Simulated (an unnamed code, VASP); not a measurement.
**One calculation of C, two programs**

File INCAR:

```
SYSTEM = C
PREC = Accurate
ENCUT = 520
EDIFF = 1E-6
ISMEAR = 0
SIGMA = 0.05
LREAL = .False.
LASPH = .True.
NELM = 100
ALGO = Normal
ISIF = 2
LWAVE = .False.
LCHARG = .False.
GGA = PE
IVDW = 12
NBANDS = 31
```

File KPOINTS:

```
Automatic mesh
0
Gamma
  7 11 3
  0 0 0
```

The input POSCAR:

```
C
1.0
    0.0000000000      1.4231463890     -3.3609366400
   -2.4649618524      0.0000000000      0.0000000000
   -0.4108269754     11.7506994337      3.0984518336
C
10
Direct
    0.3530432366      1.2819775871      0.7081344776
    0.7504110841      0.3909249254      0.0544504475
    0.9010691223      0.8636880908      0.2178714550
    0.0517271604      0.3364512562      0.3812924625
    0.2023851985      0.8092144217      0.5447134701
    0.8002469540      0.8818382400      0.1089705600
   -0.0490950079      0.3546014054      0.2723915676
    0.1015630302      0.8273645708      0.4358125751
    0.2522210683      0.3001277362      0.5992335826
    0.4028791065      0.7728909016      0.7626545901
```

Input for the unnamed code:

```yaml
crystal:
  lattice:
    - [0.0, 1.423146389, -3.36093664]
    - [-2.4649618524, 0.0, 0.0]
    - [-0.4108269754, 11.7506994337, 3.0984518336]
  atoms:
    - { symbol: C, position: [0.3530432366, 1.2819775871, 0.7081344776] }
    - { symbol: C, position: [0.7504110841, 0.3909249254, 0.0544504475] }
    - { symbol: C, position: [0.9010691223, 0.8636880908, 0.217871455] }
    - { symbol: C, position: [0.0517271604, 0.3364512562, 0.3812924625] }
    - { symbol: C, position: [0.2023851985, 0.8092144217, 0.5447134701] }
    - { symbol: C, position: [0.800246954, 0.88183824, 0.10897056] }
    - { symbol: C, position: [-0.0490950079, 0.3546014054, 0.2723915676] }
    - { symbol: C, position: [0.1015630302, 0.8273645708, 0.4358125751] }
    - { symbol: C, position: [0.2522210683, 0.3001277362, 0.5992335826] }
    - { symbol: C, position: [0.4028791065, 0.7728909016, 0.7626545901] }
basis:
  ecutwfc: 520.0
kpoints:
  mp_grid: { grid: [7, 11, 3] }
hamiltonian:
  xc: pbe
  pseudopotentials: { kind: paw, paw: { folder: soft_1 } }
  dispersion: d3bj
scf:
  occupations: { method: gaussian, width: 0.05 }
output:
  forces: true
  stress: true
  eigenvalues: true
```

Alike in both runs: task single point; functional PBE; dispersion D3(BJ); k mesh 7 × 11 × 3; occupations gaussian, width 0.05 eV; no spin polarisation.

|  | VASP | unnamed code |
| --- | --- | --- |
| version | VASP 6.6.1 | unnamed code |
| potentials or method | VASP PAW PBE potentials, release 64 (C) | scalar-relativistic, plane waves, PAW |
| plane-wave cutoff (eV) | 520 | 520 |
| valence electrons in the cell | 40 | 40 |

```tsv
	VASP	unnamed code	unnamed code less VASP
gap on the k mesh at the Fermi level (eV)	none	none	-
pressure (GPa)	-0.9	-1.2	-0.37
traceless stress, the component that is largest in VASP (GPa)	-0.53	-0.70	-0.163
rms of the force components (eV/Å)	0.734	0.740	+0.0056
```

Atom by atom the forces differ by 0.013 eV/Å (rms over components). A gap of «none» marks a metal or a gap that the smearing closes.

How long it took:

- unnamed code: 42 s of wall time on 2 threads of an Arm Neoverse N1, started by `dft run input.yaml --threads 2 --pin off --max-ram 4096MiB --backend cpu --events-out ev --progress --plain --runs-dir out`.

Each run was timed once on a shared host, so it is rough. A time includes anything else that the run computed. The unnamed code was a development build. These times show the scale of the cost.
